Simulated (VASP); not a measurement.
# Cd (P6_3/mmc) in VASP: relaxation of cell and atoms with PBEsol

Aim: the relaxation of cell and atoms of Cd with PBEsol.

Everything below comes from runs of VASP 6.6.1. Logs are shortened: lines on timing, memory, paths and dates and some standing lists are left out, and cuts for length are marked.

## (1) The cell of the first run

Symmetry: P6_3/mmc, No. 194, hexagonal system. The conventional cell has a = 2.899 Å, b = 2.899 Å, c = 5.472 Å, α = 90.00°, β = 90.00°, γ = 120.00°. Cd (site symmetry -6m2) has 12 Cd at 2.90 to 3.21 Å within 3.8 Å.

## (2) Relaxation of cell and atoms, PBEsol

Contents of INCAR:

```
  ALGO = Fast
  EDIFF = 1E-7
  EDIFFG = -0.01
  ENCUT = 600
  GGA = PS
  IBRION = 2
  ISIF = 3
  ISMEAR = 0
  LASPH = T
  LCHARG = F
  LREAL = F
  LWAVE = F
  NELM = 60
  NSW = 80
  PREC = Accurate
  SIGMA = 0.1
```

Contents of KPOINTS:

```
k-points
0
Gamma
  18 18 8
```

Contents of POSCAR:

```
Cd
1.0
    2.8987333611      0.0000000000      0.0000000000
   -1.4493666805      2.5103767295      0.0000000000
    0.0000000000      0.0000000000      5.4724688450
Cd
2
Direct
    0.3333333333      0.6666666667      0.2500000000
    0.6666666667      0.3333333333      0.7500000000
```

Potentials or basis: VASP PAW PBE potentials, release 64 (Cd).

Command:

```
> cat potpaw_PBE.64/Cd/POTCAR > POTCAR
> mpirun -np 1 vasp_std > vasp.out
```

OUTCAR:

```text
EDIFF = 1E-7
   EDIFFG = -0.01
   ENCUT = 600
   GGA = PS
   IBRION = 2
   ISIF = 3
   ISMEAR = 0
   LASPH = T
   LREAL = F
   NELM = 60
   NSW = 80
   PREC = Accurate

 ion  position               nearest neighbor table
   1  0.333  0.667  0.250-   2 3.21   2 3.21   2 3.21   2 3.21   2 3.21   2 3.21
   2  0.667  0.333  0.750-   1 3.21   1 3.21   1 3.21   1 3.21   1 3.21   1 3.21

  LATTYP: Found a hexagonal cell.
 ALAT       =     2.8987333611
 C/A-ratio  =     1.8878827968

  Lattice vectors:

 A1 = (   2.8987333611,   0.0000000000,   0.0000000000)
 A2 = (  -1.4493666805,   2.5103767295,   0.0000000000)
 A3 = (   0.0000000000,   0.0000000000,   5.4724688450)

Analysis of symmetry for initial positions (statically):
=====================================================================
 Subroutine PRICEL returns:
 Original cell was already a primitive cell.

 Routine SETGRP: Setting up the symmetry group for a
 hexagonal supercell.

 Subroutine GETGRP returns: Found 24 space group operations
 (whereof 12 operations were pure point group operations)
 out of a pool of 24 trial point group operations.

The static configuration has the point symmetry D_3d.
 The point group associated with its full space group is D_6h.

Analysis of symmetry for dynamics (positions and initial velocities):
=====================================================================
 Subroutine PRICEL returns:
 Original cell was already a primitive cell.

 Routine SETGRP: Setting up the symmetry group for a
 hexagonal supercell.

 Subroutine GETGRP returns: Found 24 space group operations
 (whereof 12 operations were pure point group operations)
 out of a pool of 24 trial point group operations.

The dynamic configuration has the point symmetry D_3d.
 The point group associated with its full space group is D_6h.

 Subroutine INISYM returns: Found 24 space group operations
 (whereof 12 operations are pure point group operations),
 and found     1 'primitive' translations

----------------------------------------------------------------------------------------

                                     Primitive cell

  volume of cell :      39.8227

  direct lattice vectors                    reciprocal lattice vectors
     2.898733361  0.000000000  0.000000000     0.344978263  0.199173293  0.000000000
    -1.449366681  2.510376729  0.000000000     0.000000000  0.398346586  0.000000000
[... 92 lines left out ...]
   ISYM   =      2    0-nonsym 1-usesym 2-fastsym
   POTIM  = 0.5000    time-step for ionic-motion
   TEBEG  =    0.0;   TEEND  =   0.0 temperature during run
   PSTRESS=    0.0 pullay stress
   NELECT =      24.0000    total number of electrons
   NUPDOWN=      -1.0000    fix difference up-down
   EMIN   =  10.00;   EMAX   =-10.00  energy-range for DOS
   EFERMI =   0.00;   METHOD = LEGACY
   ISMEAR =     0;   SIGMA  =   0.10  broadening in eV -4-tet -1-fermi 0-gaus
   EFERMI_NEDOS =   21; number of points for ismear=-14 and -15
   IALGO  =     68    algorithm
   IMIX   =      4    mixing-type and parameters
     AMIX     =   0.40;   BMIX     =  1.00
     AMIX_MAG =   1.60;   BMIX_MAG =  1.00
  volume/ion in A,a.u.               =      19.91       134.37
  Fermi-wavevector in a.u.,A,eV,Ry     =   1.382829  2.613168 26.017272  1.912216
  Thomas-Fermi vector in A             =   2.507484
   LORBIT       =      0    0 simple, 1 ext, 2 COOP (PROOUT), +10 PAW based schemes
   GGA     = PS    functional components
   LHFCALC =     F    Hartree Fock is set to
   AEXX    =    0.0000 exact exchange contribution
   IVDW    =     0    specifies the selected vdW correction
   LEPSILON=     F    determine dielectric tensor
   LRPA    =     F    only Hartree local field effects (RPA)
 conjugate gradient relaxation of ions
 non-spin polarized calculation
 RMM-DIIS sequential band-by-band and
 Gauss-broadening in eV      SIGMA  =   0.10
  energy-cutoff  :      600.00
  volume of cell :       39.82
 maximum number of plane-waves:      1346
 NGX is ok and might be reduce to    24
   NGX = 11   NGY = 11   NGZ = 21

--------------------------------------- Ionic step        1  -------------------------------------------

 number of electron      23.9999996 magnetization

 Free energy of the ion-electron system (eV)
  ---------------------------------------------------
  ext. energy  EPLUGINS =         0.00000000
  ---------------------------------------------------
  free energy    TOTEN  =        -2.36960090 eV

  energy without entropy =       -2.36731981  energy(sigma->0) =       -2.36846036

------------------------ aborting loop because EDIFF is reached ----------------------------------------

  FORCE on cell =-STRESS in cart. coord.  units (eV):
  Direction    XX          YY          ZZ          XY          YZ          ZX
  --------------------------------------------------------------------------------------
  -------------------------------------------------------------------------------------
  Total        1.2049958      1.2049958      0.7975180      0.0000000      0.0000000      0.0000000
  in kB       48.4803400     48.4803400     32.0863708      0.0000000      0.0000000      0.0000000
  external PRESSURE =      43.0156836 kB  Pullay stress =       0.0000000 kB
[... 131 lines left out ...]
--------------------------------------- Ionic step        5  -------------------------------------------

 number of electron      24.0000006 magnetization

 Free energy of the ion-electron system (eV)
  ---------------------------------------------------
  ext. energy  EPLUGINS =         0.00000000
  ---------------------------------------------------
  free energy    TOTEN  =        -2.39931440 eV

  energy without entropy =       -2.39675206  energy(sigma->0) =       -2.39803323

 E-fermi :   3.0821     XC(G=0): -11.3397

 val. band max:        3.0739556677   @ k =   0.5000   0.0000   0.5000
 cond. band min:       3.0961092098   @ k =   0.0000   0.0000   0.2500
 fundamental gap:      0.0221535421
 Fermi energy:         3.0820514088

 k-point     1 :       0.0000    0.0000    0.0000
  band No.  band energies     occupation
      1      -6.9748      2.00000
      2      -6.6876      2.00000
      3      -6.2901      2.00000
      4      -6.2901      2.00000
      5      -6.2340      2.00000
      6      -6.2340      2.00000
[... 433 lines left out ...]
      3      -6.6880      2.00000
      4      -6.2041      2.00000
      5      -6.0693      2.00000
      6      -5.9596      2.00000
[... 8 lines left out ...]
     15       7.4874      0.00000
     16       9.1162      0.00000

 [... further k-points ...]
[... 5 lines left out ...]
  --------------------------------------------------------------------------------------
  -------------------------------------------------------------------------------------
  Total       -0.0126545     -0.0126545      0.0179088     -0.0000000     -0.0000000      0.0000000
  in kB       -0.4810179     -0.4810179      0.6807442     -0.0000000     -0.0000000      0.0000000
  external PRESSURE =      -0.0937639 kB  Pullay stress =       0.0000000 kB
[... 17 lines left out ...]
  FREE ENERGIE OF THE ION-ELECTRON SYSTEM (eV)
  ---------------------------------------------------
  free  energy   TOTEN  =        -2.3993144015 eV

  energy  without entropy=       -2.3967520591  energy(sigma->0) =       -2.39803323

 reached required accuracy - stopping structural energy minimisation
```

Wall time 3.1 min (1 thread of Intel Xeon Platinum 8559C (Emerald Rapids), shared host); peak memory 0.26 GiB.

What came out:

```
Free energy                           : -2.3993 eV
Relaxed volume                        : 21.07 Å³/atom
Relaxed cell                          : a = 2.960 Å, b = 2.960 Å, c = 5.553 Å, α = 90.00°, β = 90.00°, γ = 120.00°
Space group after relaxing (to 0.1 Å) : P6_3/mmc (No. 194)
Energy gained by relaxing             : 14.9 meV/atom
Ionic steps                           : 5
Pressure after relaxing               : 0.0 GPa
Band gap on the k mesh                : zero (bands 12 and 13 overlap by 4.47 eV)
```

Step by step:
```
step  energy change (eV)  largest force (eV/Å)  pressure (GPa)  volume (Å³)
   1              0.0000                0.0000            4.30        39.82
   2             -0.0264                0.0000           -1.16        42.98
   3             -0.0297                0.0000            0.02        42.13
   4             -0.0297                0.0000           -0.03        42.17
   5             -0.0297                0.0000           -0.01        42.15
```

Final structure:
```yaml
crystal:
  lattice:
    - [2.96044, 0.00000, 0.00000]
    - [-1.48022, 2.56382, 0.00000]
    - [0.00000, 0.00000, 5.55329]
  atoms:
    - { symbol: Cd, position: [0.33333, 0.66667, 0.25000] }
    - { symbol: Cd, position: [0.66667, 0.33333, 0.75000] }
```

Levels at points of the mesh, in eV from the Fermi level:
```csv
k point,band 9,band 10,band 11,band 12,band 13,band 14,band 15,band 16
"(0.00, 0.00, 0.00)",-8.82,-8.55,-8.55,-3.28,-3.08,10.71,14.39,14.90
"(0.50, 0.00, 0.00)",-8.28,-8.26,-2.57,-2.01,1.92,2.91,3.19,5.20
"(0.00, 0.00, 0.50)",-8.67,-8.67,-7.64,-7.64,3.73,3.73,14.72,14.72
"(0.50, 0.00, 0.50)",-8.27,-8.27,-1.76,-1.76,-0.01,-0.01,8.13,8.13
```

Caveat: the PAW data sets were made with another functional, which shifts forces and pressure a little.

The gap in the log of VASP goes by the Fermi energy; the results here count the filled bands.